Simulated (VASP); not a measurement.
# Nb2PdSe4 (P6/mmm) in VASP: notebook

The runs below take Nb2PdSe4 through single point, with PBE.

Program: VASP 6.6.1. These are calculated values, not measurements. Logs are shortened: lines on timing, memory, paths and dates and some standing lists are left out, and cuts for length are marked.

## Step 1: The cell of the first run

The structure is hexagonal, space group P6/mmm (No. 191). Conventional cell: a = 5.784 Å, b = 5.784 Å, c = 4.653 Å, α = 90.00°, β = 90.00°, γ = 120.00°. Nb (site symmetry -6m2) has 9 Se at 2.86 to 3.34 Å and 3 Nb at 3.34 Å within 3.8 Å. Pd (site symmetry 6/mmm) has 8 Se at 2.33 to 2.89 Å within 3.1 Å. Within 3.1 Å of Se (site symmetry 6/mmm) lie 2 Pd at 2.33 Å. Se (site symmetry mmm) has 4 Nb at 2.86 Å and 8 Se at 2.89 to 3.71 Å and 2 Pd at 2.89 Å within 3.8 Å.

The cell was generated, and may not be a known phase.

## Step 2: Single point, PBE

INCAR reads:

```
SYSTEM = Nb2PdSe4
PREC = Accurate ; ENCUT = 500
EDIFF = 1E-6 ; ISMEAR = 0
SIGMA = 0.15 ; LREAL = .False.
LASPH = .True. ; NELM = 120
ALGO = Normal ; ISIF = 2
LWAVE = .False. ; LCHARG = .False.
GGA = PE ; NBANDS = 39
GGA_COMPAT = .False.
```

KPOINTS reads:

```
regular mesh
0
Gamma
  3 3 2
  0 0 0
```

POSCAR reads:

```
Nb2PdSe4
1.0
    5.7840505919      0.0000000000      0.0000000000
   -2.8920252959      5.0091347493      0.0000000000
    0.0000000000      0.0000000000      4.6525928780
Nb Pd Se
2 1 4
Direct
    0.3333333333      0.6666666667      0.0000000000
    0.6666666667      0.3333333333      0.0000000000
    0.0000000000      0.0000000000      0.5000000000
    0.0000000000      0.0000000000      0.0000000000
    0.5000000000      0.0000000000      0.5000000000
    0.0000000000      0.5000000000      0.5000000000
    0.5000000000      0.5000000000      0.5000000000
```

Potentials or basis: VASP PAW PBE potentials, release 64 (Nb_sv, Pd, Se).

The run is started by

```sh
$ cat potpaw_PBE.64/Nb_sv/POTCAR potpaw_PBE.64/Pd/POTCAR potpaw_PBE.64/Se/POTCAR > POTCAR
$ mpirun -np 1 vasp_std > vasp.out
```

OUTCAR:

```text
SYSTEM = Nb2PdSe4
   PREC = Accurate
   ENCUT = 500
   EDIFF = 1E-6
   ISMEAR = 0
   LREAL = .False.
   LASPH = .True.
   NELM = 120
   ISIF = 2
   GGA = PE

 ion  position               nearest neighbor table
   1  0.333  0.667  0.000-   5 2.86   5 2.86   6 2.86   6 2.86   7 2.86   7 2.86
   2  0.667  0.333  0.000-   5 2.86   5 2.86   6 2.86   6 2.86   7 2.86   7 2.86
   3  0.000  0.000  0.500-   4 2.33   4 2.33   6 2.89   6 2.89   7 2.89   7 2.89   5 2.89   5 2.89

   4  0.000  0.000  0.000-   3 2.33   3 2.33
   5  0.500  0.000  0.500-   1 2.86   2 2.86   1 2.86   2 2.86   3 2.89   3 2.89
   6  0.000  0.500  0.500-   1 2.86   2 2.86   1 2.86   2 2.86   3 2.89   3 2.89
   7  0.500  0.500  0.500-   1 2.86   2 2.86   1 2.86   2 2.86   3 2.89   3 2.89

  LATTYP: Found a hexagonal cell.
 ALAT       =     5.7840505919
 C/A-ratio  =     0.8043831575

  Lattice vectors:

 A1 = (   5.7840505919,   0.0000000000,   0.0000000000)
 A2 = (  -2.8920252959,   5.0091347493,   0.0000000000)
 A3 = (   0.0000000000,   0.0000000000,   4.6525928780)

Analysis of symmetry for initial positions (statically):
=====================================================================
 Subroutine PRICEL returns:
 Original cell was already a primitive cell.

 Routine SETGRP: Setting up the symmetry group for a
 hexagonal supercell.

 Subroutine GETGRP returns: Found 24 space group operations
 (whereof 24 operations were pure point group operations)
 out of a pool of 24 trial point group operations.

The static configuration has the point symmetry D_6h.

Analysis of symmetry for dynamics (positions and initial velocities):
=====================================================================
 Subroutine PRICEL returns:
 Original cell was already a primitive cell.

 Routine SETGRP: Setting up the symmetry group for a
 hexagonal supercell.

 Subroutine GETGRP returns: Found 24 space group operations
 (whereof 24 operations were pure point group operations)
 out of a pool of 24 trial point group operations.

The dynamic configuration has the point symmetry D_6h.

 Subroutine INISYM returns: Found 24 space group operations
 (whereof 24 operations are pure point group operations),
 and found     1 'primitive' translations

----------------------------------------------------------------------------------------

                                     Primitive cell

  volume of cell :     134.8000

  direct lattice vectors                    reciprocal lattice vectors
     5.784050592  0.000000000  0.000000000     0.172889221  0.099817638  0.000000000
    -2.892025296  5.009134749  0.000000000     0.000000000  0.199635276  0.000000000
     0.000000000  0.000000000  4.652592878     0.000000000  0.000000000  0.214933915

  length of vectors
     5.784050592  5.784050592  4.652592878     0.199635276  0.199635276  0.214933915

  position of ions in fractional coordinates (direct lattice)
     0.333333333  0.666666667  0.000000000
     0.666666667  0.333333333  0.000000000
     0.000000000  0.000000000  0.500000000
     0.000000000  0.000000000  0.000000000
     0.500000000  0.000000000  0.500000000
     1.000000000  0.500000000  0.500000000
     0.500000000  0.500000000  0.500000000

  ion indices of the primitive-cell ions
   primitive index   ion index
                 1           1
                 2           2
                 3           3
                 4           4
                 5           5
                 6           6
                 7           7

----------------------------------------------------------------------------------------

 KPOINTS: regular mesh

Automatic generation of k-mesh.
 Grid dimensions read from file:
 generate k-points for:    3    3    2

 Generating k-lattice:

  Cartesian coordinates                     Fractional coordinates (reciprocal lattice)
     0.057629740  0.033272546  0.000000000     0.333333333  0.000000000  0.000000000
     0.000000000  0.066545092  0.000000000     0.000000000  0.333333333  0.000000000
     0.000000000  0.000000000  0.107466957     0.000000000  0.000000000  0.500000000

  Length of vectors
     0.066545092  0.066545092  0.107466957

  Shift w.r.t. Gamma in fractional coordinates (k-lattice)
     0.000000000  0.000000000  0.000000000

 Subroutine IBZKPT returns following result:
 ===========================================

 Found      6 irreducible k-points:

 Following reciprocal coordinates:
            Coordinates               Weight
  0.000000  0.000000  0.000000      1.000000
  0.333333 -0.000000  0.000000      6.000000
  0.333333  0.333333  0.000000      2.000000
  0.000000  0.000000  0.500000      1.000000
  0.333333 -0.000000  0.500000      6.000000
  0.333333  0.333333  0.500000      2.000000
   k-points           NKPTS =      6   k-points in BZ     NKDIM =      6   number of bands    NBANDS=     39
   number of dos      NEDOS =    301   number of ions     NIONS =      7
   total plane-waves  NPLWV =  63504
   dimension x,y,z NGX =    42 NGY =   42 NGZ =   36
   dimension x,y,z NGXF=    84 NGYF=   84 NGZF=   72
   ions per type =               2   1   4
   NGX,Y,Z   is equivalent  to a cutoff of  12.07, 12.07, 12.86 a.u.
   NGXF,Y,Z  is equivalent  to a cutoff of  24.14, 24.14, 25.73 a.u.
 SYSTEM =  Nb2PdSe4
   PREC   = accura    normal or accurate (medium, high low for compatibility)
   ISTART =      0    job   : 0-new  1-cont  2-samecut
   ICHARG =      2    charge: 1-file 2-atom 10-const
   ISPIN  =      1    spin polarized calculation?
   LNONCOLLINEAR =      F non collinear calculations
   LSORBIT =      F    spin-orbit coupling
   LASPH  =      T    aspherical Exc in radial PAW
   ENCUT  =  500.0 eV  36.75 Ry    6.06 a.u.  10.55 10.55  8.48*2*pi/ulx,y,z
   NELM   =    120;   NELMIN=  2; NELMDL= -5     # of ELM steps
   EDIFF  = 0.1E-05   stopping-criterion for ELM
   LREAL  =      F    real-space projection
   EDIFFG = 0.1E-04   stopping-criterion for IOM
   NSW    =      0    number of steps for IOM
   IBRION =     -1    ionic relax: 0-MD 1-quasi-New 2-CG
   NFREE  =      0    steps in history (QN), initial steepest desc. (CG)
   ISIF   =      2    stress and relaxation
   ISYM   =      2    0-nonsym 1-usesym 2-fastsym
   POTIM  = 0.5000    time-step for ionic-motion
   TEBEG  =    0.0;   TEEND  =   0.0 temperature during run
   PSTRESS=    0.0 pullay stress
   NELECT =      60.0000    total number of electrons
   NUPDOWN=      -1.0000    fix difference up-down
   EMIN   =  10.00;   EMAX   =-10.00  energy-range for DOS
   EFERMI =   0.00;   METHOD = LEGACY
   ISMEAR =     0;   SIGMA  =   0.15  broadening in eV -4-tet -1-fermi 0-gaus
   EFERMI_NEDOS =   21; number of points for ismear=-14 and -15
   IALGO  =     38    algorithm
   IMIX   =      4    mixing-type and parameters
     AMIX     =   0.40;   BMIX     =  1.00
     AMIX_MAG =   1.60;   BMIX_MAG =  1.00
  volume/ion in A,a.u.               =      19.26       129.95
  Fermi-wavevector in a.u.,A,eV,Ry     =   1.249958  2.362077 21.257663  1.562394
  Thomas-Fermi vector in A             =   2.383974
   LORBIT       =      0    0 simple, 1 ext, 2 COOP (PROOUT), +10 PAW based schemes
   GGA     = PE    functional components
   LHFCALC =     F    Hartree Fock is set to
   AEXX    =    0.0000 exact exchange contribution
   IVDW    =     0    specifies the selected vdW correction
   LEPSILON=     F    determine dielectric tensor
   LRPA    =     F    only Hartree local field effects (RPA)
 non-spin polarized calculation
 Gauss-broadening in eV      SIGMA  =   0.15
  energy-cutoff  :      500.00
  volume of cell :      134.80
 maximum number of plane-waves:      3430
 NGX is ok and might be reduce to    42

 number of electron      59.9999996 magnetization

 Free energy of the ion-electron system (eV)
  ---------------------------------------------------
  ext. energy  EPLUGINS =         0.00000000
  ---------------------------------------------------
  free energy    TOTEN  =       -38.04911851 eV

  energy without entropy =      -37.95500688  energy(sigma->0) =      -38.00206270

 E-fermi :   8.1930     XC(G=0): -11.2518

 val. band max:        8.1094624658   @ k =   0.0000   0.0000   0.0000
 cond. band min:       8.1930104382   @ k =   0.3333  -0.0000   0.0000
 fundamental gap:      0.0835479724
 Fermi energy:         8.1930087926

 k-point     1 :       0.0000    0.0000    0.0000
  band No.  band energies     occupation
      1     -47.6409      2.00000
      2     -47.6179      2.00000
      3     -23.7770      2.00000
      4     -23.7364      2.00000
      5     -23.6885      2.00000
      6     -23.6885      2.00000
[... 31 lines left out ...]
     38      10.3568      0.00000
     39      11.2500      0.00000

 k-point     2 :       0.3333   -0.0000    0.0000
  band No.  band energies     occupation
      1     -47.6360      2.00000
      2     -47.6228      2.00000
      3     -23.7684      2.00000
      4     -23.7450      2.00000
      5     -23.6965      2.00000
      6     -23.6640      2.00000
[... 31 lines left out ...]
     38      10.1506      0.00000
     39      10.4043      0.00000

 k-point     3 :       0.3333    0.3333    0.0000
  band No.  band energies     occupation
      1     -47.6294      2.00000
      2     -47.6294      2.00000
      3     -23.7567      2.00000
      4     -23.7567      2.00000
      5     -23.7044      2.00000
      6     -23.6176      2.00000
[... 31 lines left out ...]
     38      10.2873      0.00000
     39      11.7764      0.00000

 k-point     4 :       0.0000    0.0000    0.5000
  band No.  band energies     occupation
      1     -47.6407      2.00000
      2     -47.6177      2.00000
      3     -23.7927      2.00000
      4     -23.7471      2.00000
      5     -23.6867      2.00000
      6     -23.6867      2.00000
[... 31 lines left out ...]
     38      11.2778      0.00000
     39      11.2778      0.00000

 k-point     5 :       0.3333   -0.0000    0.5000
  band No.  band energies     occupation
      1     -47.6358      2.00000
      2     -47.6226      2.00000
      3     -23.7830      2.00000
      4     -23.7567      2.00000
      5     -23.6945      2.00000
      6     -23.6622      2.00000
[... 31 lines left out ...]
     38      10.0652      0.00000
     39      11.3220      0.00000

 k-point     6 :       0.3333    0.3333    0.5000
  band No.  band energies     occupation
      1     -47.6292      2.00000
      2     -47.6292      2.00000
      3     -23.7699      2.00000
      4     -23.7699      2.00000
      5     -23.7023      2.00000
      6     -23.6161      2.00000
[... 31 lines left out ...]
     38      10.1362      0.00000
     39      11.2369      0.00000

------------------------ aborting loop because EDIFF is reached ----------------------------------------

  FORCE on cell =-STRESS in cart. coord.  units (eV):
  Direction    XX          YY          ZZ          XY          YZ          ZX
  --------------------------------------------------------------------------------------
  -------------------------------------------------------------------------------------
  Total       -0.0153285     -0.0153285     -0.2800205     -0.0000000     -0.0000000      0.0000000
  in kB       -0.1821879     -0.1821879     -3.3282085     -0.0000000     -0.0000000      0.0000000
  external PRESSURE =      -1.2308614 kB  Pullay stress =       0.0000000 kB

 VOLUME and BASIS-vectors are now :
 -----------------------------------------------------------------------------
  energy-cutoff  :      500.00
  volume of cell :      134.80
      direct lattice vectors                 reciprocal lattice vectors
     5.784050592  0.000000000  0.000000000     0.172889221  0.099817638  0.000000000
    -2.892025296  5.009134749  0.000000000     0.000000000  0.199635276  0.000000000
     0.000000000  0.000000000  4.652592878     0.000000000  0.000000000  0.214933915

 POSITION                                       TOTAL-FORCE (eV/Angst)
 -----------------------------------------------------------------------------------
     -0.00000      3.33942      0.00000         0.000000     -0.000000      0.000000
      2.89203      1.66971      0.00000        -0.000000      0.000000      0.000000
      0.00000      0.00000      2.32630         0.000000      0.000000      0.000000
      0.00000      0.00000      0.00000         0.000000      0.000000      0.000000
      2.89203      0.00000      2.32630         0.000000      0.000000      0.000000
     -1.44601      2.50457      2.32630         0.000000      0.000000      0.000000
      1.44601      2.50457      2.32630         0.000000      0.000000      0.000000
 -----------------------------------------------------------------------------------
    total drift:                               -0.000000      0.000000      0.000000

  FREE ENERGIE OF THE ION-ELECTRON SYSTEM (eV)
  ---------------------------------------------------
  free  energy   TOTEN  =       -38.0491185066 eV

  energy  without entropy=      -37.9550068835  energy(sigma->0) =      -38.00206270
```

Wall time 39 s (1 thread of Intel Xeon 8481C, shared host); peak memory 0.25 GiB.

What came out:

| Property | Result |
| --- | --- |
| Free energy | -38.0491 eV |
| Pressure | -0.1 GPa |
| Band gap on the k mesh | zero (bands 30 and 31 overlap by 0.87 eV) |

Stress tensor (GPa, compression positive):
```
-0.02  0.00  0.00
 0.00 -0.02  0.00
 0.00  0.00 -0.33
```

Caveat: the k points lie up to 0.68 Å⁻¹ apart, too coarse for converged energies and pressures of a metal.

## Step 3: Single point, PBE

This run uses another cell than the first one, of 19.21 Å³/atom.

INCAR reads:

```
SYSTEM = Nb2PdSe4
  ALGO = Normal
  EDIFF = 1E-6
  ENCUT = 500
  GGA = PE
  GGA_COMPAT = .False.
  ISIF = 2
  ISMEAR = 0
  LASPH = .True.
  LCHARG = .True.
  LELF = .True.
  LREAL = .False.
  LVHAR = .True.
  LWAVE = .False.
  NBANDS = 39
  NELM = 120
  PREC = Accurate
  SIGMA = 0.15
```

KPOINTS reads:

```
k-points
0
Gamma
  3 3 2
  0 0 0
```

POSCAR reads:

```
Nb2PdSe4
1.0
    5.7826081636     -0.0000000031      0.0000000000
   -2.8913040792      5.0078855714      0.0000000000
    0.0000000000      0.0000000000      4.6437149399
Nb Pd Se
2 1 4
Direct
    0.3333333333      0.6666666667      0.5000000000
    0.6666666667      0.3333333333      0.5000000000
    0.0000000000      0.0000000000      0.0000000000
    0.5000000000      0.0000000000      0.0000000000
    0.0000000000      0.5000000000      0.0000000000
    0.5000000000      0.5000000000      0.0000000000
    0.0000000000      0.0000000000      0.5000000000
```

Potentials or basis: VASP PAW PBE potentials, release 64 (Nb_sv, Pd, Se).

The run is started by

```sh
$ cat potpaw_PBE.64/Nb_sv/POTCAR potpaw_PBE.64/Pd/POTCAR potpaw_PBE.64/Se/POTCAR > POTCAR
$ mpirun -np 1 vasp_std > vasp.out
```

Run time: 30 s. Hardware: 1 thread of Intel Xeon 8481C, shared host; peak memory 0.25 GiB.

Results (log left out):

- Free energy: -38.0491 eV
- Pressure: 0.2 GPa
- Band gap on the k mesh: zero (bands 30 and 31 overlap by 0.87 eV)

Stress tensor (GPa, compression positive):
```
0.14 0.00 0.00
0.00 0.14 0.00
0.00 0.00 0.26
```

Levels at points of the mesh, in eV from the Fermi level:
```csv
k point,band 26,band 27,band 28,band 29,band 30,band 31,band 32,band 33,band 34,band 35
"(0.00, 0.00, 0.00)",-2.43,-1.49,-0.37,-0.37,-0.09,-0.09,0.29,0.93,1.17,1.17
"(0.00, 0.00, 0.50)",-1.37,-1.18,-0.82,-0.12,-0.12,0.32,0.32,0.38,0.87,0.87
```

Caveat: the k points lie up to 0.68 Å⁻¹ apart, too coarse for converged energies and pressures of a metal.

The gap in the log of VASP goes by the Fermi energy; the results here count the filled bands.